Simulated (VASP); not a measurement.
Write the native input for VASP 6.6.1 that does the following.

```
Task                   : single point
Functional             : PBEsol
Potentials or basis    : VASP PAW PBE potentials, release 64 (Fr_sv, Br)
Cutoff                 : 500 eV
k mesh                 : 4 × 4 × 4
Occupations            : gaussian, width 0.05 eV
Spin                   : no spin polarisation
Dipole correction      : no
Further INCAR settings : ALGO = Normal; EDIFF = 1e-06; NBANDS = 15
```

The structure of FrBr lies in POSCAR:

```
FrBr
1.0
    0.0000000000      4.1047809748      4.1047809748
    4.1047809748      0.0000000000      4.1047809748
    4.1047809748      4.1047809748      0.0000000000
Fr Br
1 1
Direct
    0.5000000000      0.5000000000      0.5000000000
    0.0000000000      0.0000000000      0.0000000000
```

One way to write it, as run:

INCAR

```
SYSTEM = FrBr
  PREC = Accurate
  ENCUT = 500
  EDIFF = 1E-6
  ISMEAR = 0
  SIGMA = 0.05
  LREAL = .FALSE.
  LASPH = .TRUE.
  NELM = 120
  ALGO = Normal
  ISIF = 2
  LWAVE = .FALSE.
  LCHARG = .TRUE.
  GGA = PS
  LELF = .TRUE.
  LVHAR = .TRUE.
  NBANDS = 15
  GGA_COMPAT = .FALSE.
```

KPOINTS

```
Automatic mesh
0
G
  4 4 4
  0 0 0
```

Potentials or basis: VASP PAW PBE potentials, release 64 (Fr_sv, Br).

Launch:

```console
$ cat potpaw_PBE.64/Fr_sv/POTCAR potpaw_PBE.64/Br/POTCAR > POTCAR
$ mpirun -np 1 vasp_std > vasp.out
```

Results of the run:

- Pressure: -1.7 GPa
- Band gap on the k mesh: 3.35 eV

Caveat: the PAW data sets were made with another functional, which shifts forces and pressure a little; spin-orbit coupling is left out, which moves the levels of the heavy elements.

Wall time 11 s on 1 thread of Intel(R) Xeon(R) 6975P-C (Granite Rapids), on a shared host, peak memory 0.26 GiB.
